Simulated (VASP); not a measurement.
# Si48H18O in VASP: a series of runs

Si48H18O is run at these levels: PBE+D3(BJ), LDA, PBEsol; tasks: single point.

All numbers are computed with VASP 6.6.1; they aren't measurements. Logs are shortened: lines on timing, memory, paths and dates and some standing lists are left out, and cuts for length are marked.

### 1 The cell of the first run

The cell holds a slab with vacuum, 67 atoms: a = 10.862 Å, b = 10.862 Å, c = 23.428 Å, α = 90.00°, β = 90.00°, γ = 90.00°.

### 2 Single point, PBE+D3(BJ)

Input file INCAR:

```
SYSTEM = Si48H18O
  ALGO = Normal
  EDIFF = 1E-6
  ENCUT = 520
  GGA = PE
  GGA_COMPAT = .FALSE.
  ISIF = 2
  ISMEAR = 0
  IVDW = 12
  LASPH = .TRUE.
  LCHARG = .TRUE.
  LELF = .TRUE.
  LREAL = Auto
  LVHAR = .TRUE.
  LWAVE = .FALSE.
  NBANDS = 147
  NELM = 120
  NELMDL = -8
  PREC = Accurate
  SIGMA = 0.03
```

Input file KPOINTS:

```
k-points
0
G
  1 1 1
  0 0 0
```

Input file POSCAR:

```
Si48H18O
1.0
    7.6805938572      7.6805938572      0.0000000000
   -7.6805938572      7.6805938572      0.0000000000
    0.0000000000      0.0000000000     23.4276500000
Si H O
48 18 1
Direct
    0.6989848700      0.2977523900      0.4075764900
    0.8205421500      0.6802193200      0.4100899100
    0.0624844000      0.9420530300      0.4088325600
    0.3051137500      0.1919378100      0.4305529900
    0.9668112700      0.5362498800      0.4408440100
    0.2173101100      0.7864152800      0.4247193800
    0.4594013600      0.0307600100      0.4441845200
    0.5517109400      0.4453366200      0.4172786200
    0.8801090100      0.3896763800      0.3770304500
    0.8776792600      0.8730208200      0.3748544000
    0.1355195200      0.1261134700      0.3751192900
    0.3754870400      0.3633863800      0.3771946700
    0.1154202600      0.6248787500      0.3783295300
    0.3750942100      0.8896763700      0.3763649600
    0.6048866300      0.1165440400      0.3793422600
    0.6275248300      0.6211161200      0.3752050100
    0.0009501600      0.2524053300      0.3226314600
    0.0065099000      0.7487253500      0.3134418500
    0.2505252600     -0.0017890100      0.3128880400
    0.4995113100      0.2483179600      0.3151077000
    0.2485032800      0.4981957500      0.3242723000
    0.4987443000      0.7541642800      0.3227185300
    0.7442086600      0.0016656800      0.3226683400
    0.7514870000      0.4983131000      0.3133553800
    0.8730994400      0.1263542800      0.2646273000
    0.8774429200      0.6253254700      0.2577824700
    0.1250561500      0.8766075500      0.2565986100
    0.3752458600      0.1245393000      0.2573007600
    0.1263583500      0.3749325000      0.2629629000
    0.3741978700      0.6249010900      0.2649495600
    0.6256965200      0.8736957800      0.2625420400
    0.6224080200      0.3746427400      0.2585588600
    0.7503175800      0.2494839000      0.2030199800
    0.7497850300      0.7507514600      0.2023391600
   -0.0035188900      0.0032845200      0.2028432200
    0.2490638000      0.2512289900      0.2022212200
    0.0026575000      0.4981022900      0.2022177300
    0.2518844700      0.7480110100      0.2027190700
    0.5017009400     -0.0023176000      0.2021211500
    0.4971941500      0.5022747200      0.2031738900
    0.8750000000      0.3750000000      0.1455075500
    0.8750000000      0.8750000000      0.1455075500
    0.1250000000      0.1250000000      0.1455075500
    0.3750000000      0.3750000000      0.1455075500
    0.1250000000      0.6250000000      0.1455075500
    0.3750000000      0.8750000000      0.1455075500
    0.6250000000      0.1250000000      0.1455075500
    0.6250000000      0.6250000000      0.1455075500
    0.9516281900      0.2983718100      0.1067115100
    0.7983718100      0.4516281900      0.1067115100
    0.9516281900      0.7983718100      0.1067115100
    0.7983718100      0.9516281900      0.1067115100
    0.2016281900      0.0483718100      0.1067115100
    0.0483718100      0.2016281900      0.1067115100
    0.4516281900      0.2983718100      0.1067115100
    0.2983718100      0.4516281900      0.1067115100
    0.2016281900      0.5483718100      0.1067115100
    0.0483718100      0.7016281900      0.1067115100
    0.4516281900      0.7983718100      0.1067115100
    0.2983718100      0.9516281900      0.1067115100
    0.7016281900      0.0483718100      0.1067115100
    0.5483718100      0.2016281900      0.1067115100
    0.7016281900      0.5483718100      0.1067115100
    0.5483718100      0.7016281900      0.1067115100
    0.3111221000      0.8098937900      0.5094203400
    0.2561951100      0.2348484600      0.4872466700
    0.2507671900      0.7542935600      0.4926920600
```

Potentials or basis: VASP PAW PBE potentials, release 64 (Si, H, O).

Run with:

```bash
cat potpaw_PBE.64/Si/POTCAR potpaw_PBE.64/H/POTCAR potpaw_PBE.64/O/POTCAR > POTCAR
mpirun -np 1 vasp_gam > vasp.out
```

OUTCAR:

```text
SYSTEM = Si48H18O
   EDIFF = 1E-6
   ENCUT = 520
   GGA = PE
   ISIF = 2
   ISMEAR = 0
   IVDW = 12
   LASPH = .TRUE.
   LREAL = Auto
   NELM = 120
   NELMDL = -8
   PREC = Accurate
 IVDW          = 12

 ion  position               nearest neighbor table
   1  0.699  0.298  0.408-   8 2.28  15 2.31   9 2.32  20 3.11
   2  0.821  0.680  0.410-  10 2.34  16 2.34   5 2.34  24 3.10  18 3.12
   3  0.062  0.942  0.409-  10 2.29  11 2.29   6 2.41  19 3.10  18 3.13
   4  0.305  0.192  0.431-  66 1.50  11 2.36  12 2.37   7 2.44
   5  0.967  0.536  0.441-   2 2.34   9 2.38  13 2.38
   6  0.217  0.786  0.425-  67 1.67  14 2.34  13 2.34   3 2.41
   7  0.459  0.031  0.444-  15 2.38  14 2.39   4 2.44
   8  0.552  0.445  0.417-   1 2.28  16 2.30  12 2.31
   9  0.880  0.390  0.377-   1 2.32  24 2.36  17 2.36   5 2.38
  10  0.878  0.873  0.375-   3 2.29   2 2.34  23 2.36  18 2.42
  11  0.136  0.126  0.375-   3 2.29  17 2.35   4 2.36  19 2.37
  12  0.375  0.363  0.377-   8 2.31  20 2.34  21 2.36   4 2.37
  13  0.115  0.625  0.378-   6 2.34  18 2.35  21 2.36   5 2.38
  14  0.375  0.890  0.376-  19 2.33   6 2.34  22 2.36   7 2.39
  15  0.605  0.117  0.379-   1 2.31  23 2.37  20 2.37   7 2.38
  16  0.628  0.621  0.375-   8 2.30   2 2.34  22 2.36  24 2.39
  17  0.001  0.252  0.323-  11 2.35   9 2.36  29 2.36  25 2.38
  18  0.007  0.749  0.313-  27 2.32  26 2.34  13 2.35  10 2.42   2 3.12   3 3.13
  19  0.251  0.998  0.313-  27 2.31  28 2.33  14 2.33  11 2.37   3 3.10
  20  0.500  0.248  0.315-  32 2.33  28 2.34  12 2.34  15 2.37   1 3.11
  21  0.249  0.498  0.324-  12 2.36  13 2.36  29 2.37  30 2.39
  22  0.499  0.754  0.323-  14 2.36  16 2.36  31 2.36  30 2.37
  23  0.744  0.002  0.323-  10 2.36  31 2.36  15 2.37  25 2.38
  24  0.751  0.498  0.313-  32 2.33  26 2.34   9 2.36  16 2.39   2 3.10
  25  0.873  0.126  0.265-  23 2.38  17 2.38  33 2.38  35 2.38
  26  0.877  0.625  0.258-  37 2.34  18 2.34  34 2.34  24 2.34
  27  0.125  0.877  0.257-  19 2.31  18 2.32  35 2.33  38 2.33
  28  0.375  0.125  0.257-  19 2.33  36 2.33  39 2.34  20 2.34
  29  0.126  0.375  0.263-  17 2.36  36 2.37  21 2.37  37 2.37
  30  0.374  0.625  0.265-  22 2.37  40 2.38  38 2.38  21 2.39
[... 21 lines left out ...]
  52  0.798  0.952  0.107-  42 1.49
  53  0.202  0.048  0.107-  43 1.49
  54  0.048  0.202  0.107-  43 1.49
[... 10 lines left out ...]
  65  0.311  0.810  0.509-  67 0.97
  66  0.256  0.235  0.487-   4 1.50
  67  0.251  0.754  0.493-  65 0.97   6 1.67

  LATTYP: Found a simple tetragonal cell.
 ALAT       =    10.8619999999
 C/A-ratio  =     2.1568449641

  Lattice vectors:

 A1 = (   7.6805938572,   7.6805938572,   0.0000000000)
 A2 = (  -7.6805938572,   7.6805938572,   0.0000000000)
 A3 = (   0.0000000000,   0.0000000000,  23.4276500000)

Analysis of symmetry for initial positions (statically):
=====================================================================
 Subroutine PRICEL returns:
 Original cell was already a primitive cell.

 Routine SETGRP: Setting up the symmetry group for a
 simple tetragonal supercell.

 Subroutine GETGRP returns: Found  1 space group operations
 (whereof  1 operations were pure point group operations)
 out of a pool of 16 trial point group operations.

The static configuration has the point symmetry C_1 .

Analysis of symmetry for dynamics (positions and initial velocities):
=====================================================================
 Subroutine PRICEL returns:
 Original cell was already a primitive cell.

 Routine SETGRP: Setting up the symmetry group for a
 simple tetragonal supercell.

 Subroutine GETGRP returns: Found  1 space group operations
 (whereof  1 operations were pure point group operations)
 out of a pool of 16 trial point group operations.

The dynamic configuration has the point symmetry C_1 .

 Subroutine INISYM returns: Found  1 space group operations
 (whereof  1 operations are pure point group operations),
 and found     1 'primitive' translations

----------------------------------------------------------------------------------------

[... 46 lines left out ...]
   PSTRESS=    0.0 pullay stress
   NELECT =     216.0000    total number of electrons
   NUPDOWN=      -1.0000    fix difference up-down
   EMIN   =  10.00;   EMAX   =-10.00  energy-range for DOS
   EFERMI =   0.00;   METHOD = LEGACY
   ISMEAR =     0;   SIGMA  =   0.03  broadening in eV -4-tet -1-fermi 0-gaus
   EFERMI_NEDOS =   21; number of points for ismear=-14 and -15
   IALGO  =     38    algorithm
   IMIX   =      4    mixing-type and parameters
     AMIX     =   0.40;   BMIX     =  1.00
     AMIX_MAG =   1.60;   BMIX_MAG =  1.00
  volume/ion in A,a.u.               =      41.25       278.40
  Fermi-wavevector in a.u.,A,eV,Ry     =   0.699912  1.322641  6.665175  0.489877
  Thomas-Fermi vector in A             =   1.783921
   LORBIT       =      0    0 simple, 1 ext, 2 COOP (PROOUT), +10 PAW based schemes
   GGA     = PE    functional components
   LHFCALC =     F    Hartree Fock is set to
   AEXX    =    0.0000 exact exchange contribution
   IVDW    =    12    specifies the selected vdW correction
   LEPSILON=     F    determine dielectric tensor
   LRPA    =     F    only Hartree local field effects (RPA)
 non-spin polarized calculation
 Gauss-broadening in eV      SIGMA  =   0.03
  energy-cutoff  :      520.00
  volume of cell :     2764.07
 maximum number of plane-waves:     37192
 NGX is ok and might be reduce to    84

 number of electron     215.9999998 magnetization

 Free energy of the ion-electron system (eV)
  ---------------------------------------------------
  ext. energy  EPLUGINS =         0.00000000
  ---------------------------------------------------
  free energy    TOTEN  =      -315.97560199 eV

  energy without entropy =     -315.97560199  energy(sigma->0) =     -315.97560199

 E-fermi :  -0.9318     XC(G=0):  -4.1362

 val. band max:       -1.0805379845   @ k =   0.0000   0.0000   0.0000
 cond. band min:      -0.5719651553   @ k =   0.0000   0.0000   0.0000
 fundamental gap:      0.5085728291
 Fermi energy:        -0.9318148526

 k-point     1 :       0.0000    0.0000    0.0000
  band No.  band energies     occupation
      1     -21.4842      2.00000
      2     -12.7167      2.00000
      3     -11.9079      2.00000
      4     -11.8723      2.00000
      5     -11.7170      2.00000
      6     -11.4386      2.00000
[... 112 lines left out ...]
    119       0.9870      0.00000
    120       1.0180      0.00000
 [bands above 120 left out]

------------------------ aborting loop because EDIFF is reached ----------------------------------------

 Edisp (eV)  -12.67388

 E8    (eV) :    -5.2825

  FORCE on cell =-STRESS in cart. coord.  units (eV):
  Direction    XX          YY          ZZ          XY          YZ          ZX
  --------------------------------------------------------------------------------------
  -------------------------------------------------------------------------------------
  Total      18.87689    10.26365    -1.22317    -0.05077     0.05545    -0.03467
  in kB      10.94190     5.94928    -0.70900    -0.02943     0.03214    -0.02010
  external pressure =        5.39 kB  Pullay stress =        0.00 kB

 VOLUME and BASIS-vectors are now :
 -----------------------------------------------------------------------------
  energy-cutoff  :      520.00
  volume of cell :     2764.07
      direct lattice vectors                 reciprocal lattice vectors
     7.680593857  7.680593857  0.000000000     0.065099133  0.065099133  0.000000000
    -7.680593857  7.680593857  0.000000000    -0.065099133  0.065099133  0.000000000
     0.000000000  0.000000000 23.427650000     0.000000000  0.000000000  0.042684606

 POSITION                                       TOTAL-FORCE (eV/Angst)
 -----------------------------------------------------------------------------------
      3.08170      7.65553      9.54856        -0.004395      0.001390     -0.001955
      1.07776     11.52674      9.60744        -0.007051      0.000666     -0.008662
     -6.75561      7.71544      9.57799        -0.000456      0.000800     -0.006701
      0.86926      3.81765     10.08684        -0.005995     -0.002340      0.003747
      3.30697     11.54440     10.32794         0.003451     -0.000799     -0.005473
     -4.37107      7.70921      9.95018        -0.016982     -0.025590     -0.065405
[... 59 lines left out ...]
      0.16395      3.77151     11.41504         0.004412      0.002140     -0.008398
     -3.86738      7.71946     11.54262         0.001224     -0.058235     -0.004019
 -----------------------------------------------------------------------------------
    total drift:                                0.000789     -0.004150      0.030611

  FREE ENERGIE OF THE ION-ELECTRON SYSTEM (eV)
  ---------------------------------------------------
  free  energy   TOTEN  =      -328.6494799119 eV

  energy  without entropy=     -328.6494799119  energy(sigma->0) =     -328.64947991
```

It took 28 min on 1 thread of Oxide Virtual Turin-like, shared host; peak memory 2 GiB.

What came out:

* Free energy: -328.6495 eV
* Largest force: 0.328 eV/Å
* Dispersion energy per atom: -0.189 eV

Forces on the atoms (eV/Å):
```
Si  -0.004  0.001 -0.002
Si  -0.007  0.001 -0.009
Si   0.000  0.001 -0.007
Si  -0.006 -0.002  0.004
Si   0.003 -0.001 -0.005
Si  -0.017 -0.026 -0.065
Si  -0.006  0.001 -0.010
Si   0.000  0.003 -0.009
Si  -0.002 -0.006 -0.003
Si   0.002 -0.004  0.006
Si   0.009 -0.005  0.000
Si   0.006  0.004  0.001
Si  -0.006  0.008 -0.001
Si   0.000 -0.006  0.009
Si  -0.005  0.003 -0.004
Si   0.006  0.003  0.005
Si   0.000  0.004  0.000
Si   0.005 -0.004 -0.009
Si   0.000  0.005  0.001
Si   0.002 -0.003 -0.002
Si   0.000  0.000  0.001
Si  -0.006  0.000  0.001
Si   0.002 -0.002  0.000
Si   0.000 -0.005  0.000
Si   0.001  0.000 -0.002
Si   0.001  0.006 -0.003
Si  -0.001 -0.002  0.001
Si   0.002 -0.003 -0.001
Si   0.000 -0.001 -0.003
Si   0.002  0.000  0.001
Si  -0.004  0.002 -0.001
Si   0.002  0.000  0.000
Si   0.001  0.000  0.002
Si   0.002 -0.001  0.001
Si   0.000  0.002 -0.001
Si   0.001  0.002  0.001
Si   0.000  0.001  0.000
Si  -0.001  0.001  0.000
Si   0.000  0.000  0.000
Si   0.002  0.001 -0.003
Si   0.199 -0.012 -0.021
Si  -0.258  0.022 -0.096
Si  -0.285 -0.003 -0.058
Si  -0.248  0.030 -0.084
Si   0.270  0.046 -0.135
Si   0.295 -0.051 -0.135
Si   0.221  0.008 -0.063
Si  -0.193 -0.042  0.006
H   -0.269 -0.018  0.016
H    0.258  0.005  0.072
H   -0.254  0.041  0.083
H    0.266 -0.017  0.005
H   -0.256 -0.038  0.085
H    0.276  0.005 -0.002
H   -0.257  0.026  0.074
H    0.293 -0.008  0.004
H   -0.295  0.022 -0.004
H    0.258  0.005  0.074
H   -0.293 -0.021 -0.015
H    0.260 -0.010  0.075
H   -0.266  0.017  0.000
H    0.258 -0.002  0.072
H   -0.256 -0.030  0.077
H    0.276  0.025  0.027
H    0.011  0.076  0.063
H    0.004  0.002 -0.008
O    0.001 -0.058 -0.004
```

Levels at points of the mesh, in eV from the Fermi level:
| k point | band 104 | band 105 | band 106 | band 107 | band 108 | band 109 | band 110 | band 111 | band 112 | band 113 |
| --- | --- | --- | --- | --- | --- | --- | --- | --- | --- | --- |
| (0.00, 0.00, 0.00) | -0.78 | -0.64 | -0.52 | -0.22 | -0.15 | 0.36 | 0.53 | 0.93 | 1.00 | 1.03 |

Caveat: the k points lie up to 0.58 Å⁻¹ apart; there is no dipole correction, which matters where the two faces differ.

### 3 Single point, LDA

Input file INCAR:

```
PREC     = Accurate       # precision mode
ENCUT    = 520            # plane-wave cutoff, eV
EDIFF    = 1E-6           # SCF threshold, eV
ISMEAR   = 0              # smearing method
SIGMA    = 0.03           # smearing width, eV
LREAL    = Auto         
LASPH    = True           # aspherical terms in the spheres
NELM     = 120            # most SCF steps
ALGO     = Normal         # electronic algorithm
ISIF     = 2              # what is computed and relaxed
LWAVE    = False          # write WAVECAR
LCHARG   = False          # write CHGCAR
GGA      = CA             # functional
NBANDS   = 147            # bands
GGA_COMPAT= False        
NELMDL   = -8
```

Input file KPOINTS:

```
Automatic mesh
0
Gamma
  1 1 1
```

POSCAR is that of step 2.

Potentials or basis: VASP PAW LDA potentials, release 64 (Si, H, O).

Run with:

```bash
cat potpaw_LDA.64/Si/POTCAR potpaw_LDA.64/H/POTCAR potpaw_LDA.64/O/POTCAR > POTCAR
mpirun -np 1 vasp_gam > vasp.out
```

It took 24 min on 1 thread of Oxide Virtual Turin-like, shared host; peak memory 1.4 GiB.

Results (log left out):

| Property | Result |
| --- | --- |
| Free energy | -342.1807 eV |
| Largest force | 0.714 eV/Å |

Forces on the atoms (eV/Å):
```
Si  -0.161 -0.014 -0.246
Si   0.192  0.004 -0.272
Si   0.170  0.014 -0.257
Si   0.096 -0.007 -0.177
Si  -0.157  0.008 -0.247
Si  -0.013 -0.042  0.248
Si  -0.103 -0.015 -0.182
Si   0.130 -0.008 -0.259
Si  -0.123 -0.041  0.029
Si   0.138 -0.004  0.008
Si   0.105 -0.056  0.012
Si   0.093  0.043  0.025
Si  -0.103  0.008  0.053
Si  -0.064 -0.038  0.055
Si  -0.089  0.068  0.019
Si   0.134  0.014  0.013
Si   0.006  0.005  0.003
Si  -0.058 -0.002  0.143
Si  -0.033 -0.064  0.096
Si   0.024  0.075  0.112
Si   0.001 -0.002 -0.001
Si  -0.004 -0.001 -0.001
Si   0.008 -0.002  0.001
Si  -0.013 -0.009  0.177
Si   0.000 -0.004 -0.010
Si  -0.001  0.011 -0.009
Si  -0.001  0.003  0.000
Si  -0.006 -0.011 -0.016
Si   0.002 -0.004 -0.002
Si   0.003  0.006 -0.010
Si  -0.005  0.004  0.002
Si   0.005 -0.002 -0.005
Si  -0.004 -0.003 -0.038
Si   0.006 -0.002 -0.047
Si   0.009  0.003 -0.044
Si   0.008  0.005 -0.044
Si  -0.008  0.001 -0.044
Si  -0.011  0.003 -0.041
Si  -0.006  0.000 -0.043
Si   0.006 -0.003 -0.042
Si   0.198 -0.010  0.231
Si  -0.257  0.020  0.159
Si  -0.284 -0.002  0.195
Si  -0.247  0.026  0.170
Si   0.268  0.044  0.120
Si   0.294 -0.052  0.120
Si   0.221  0.008  0.191
Si  -0.193 -0.036  0.258
H   -0.121 -0.017 -0.018
H    0.111  0.005  0.035
H   -0.106  0.040  0.045
H    0.117 -0.017 -0.028
H   -0.109 -0.037  0.047
H    0.128  0.006 -0.035
H   -0.110  0.025  0.037
H    0.146 -0.009 -0.029
H   -0.148  0.021 -0.037
H    0.112  0.005  0.036
H   -0.146 -0.019 -0.048
H    0.113 -0.008  0.037
H   -0.118  0.016 -0.034
H    0.111 -0.003  0.035
H   -0.109 -0.029  0.040
H    0.128  0.025 -0.007
H    0.028  0.267  0.166
H   -0.006  0.002  0.005
O   -0.193 -0.211 -0.654
```

Levels at points of the mesh, in eV from the Fermi level:
```csv
k point,band 105,band 106,band 107,band 108,band 109,band 110,band 111,band 112
"(0.00, 0.00, 0.00)",-0.63,-0.49,-0.21,-0.15,0.34,0.53,0.87,0.94
```

Caveat: the k points lie up to 0.58 Å⁻¹ apart; there is no dipole correction, which matters where the two faces differ.

(Part 1 of 2 ends here.)
